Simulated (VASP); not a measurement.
The system is AgCl.

```
CELL_PARAMETERS angstrom
4.00486 0.00000 0.00000
-2.00243 3.46831 0.00000
0.00000 0.00000 6.20104
ATOMIC_POSITIONS crystal
Ag 0.00000 0.00000 0.00000
Ag 0.00000 0.00000 0.50000
Cl 0.33333 0.66667 0.25000
Cl 0.66667 0.33333 0.75000
```

Base run:

| Quantity | Value |
| --- | --- |
| Program | VASP 6.6.1 |
| Functional | LDA |
| Potentials or basis | VASP PAW LDA potentials, release 64 (Ag, Cl) |
| Cutoff | 520 eV |
| k mesh | 6 × 6 × 4 |
| Occupations | gaussian, width 0.01 eV |
| Spin | no spin polarisation |

Its results: band gap on the k mesh 0.64 eV; pressure -5.5 GPa.

**Question.** The run is repeated on the same cell with these changes: functional from LDA to r2SCAN; potentials or basis from VASP PAW LDA potentials, release 64 (Ag, Cl) to VASP PAW PBE potentials, release 64 (Ag, Cl). What comes out?

**Answer.** Band gap on the k mesh 1.43 eV; pressure -0.1 GPa.

Caveats: the cell stands under tension (at least some runs); semilocal functionals underestimate gaps, and a narrow one can read as zero (at least some runs); the PAW data sets were made with another functional, which shifts forces and pressure a little (at least some runs).

Wall time of the runs with 4 atoms in the input: LDA single point, 50 s; r2SCAN single point, 3.4 min. They ran on one MPI rank of Intel Xeon Platinum 8259CL (Skylake/Cascade Lake). Launch command: `mpirun -np 1 vasp_std > vasp.out`. Each time covers all that its run computed. The hosts were shared, so the times are rough.
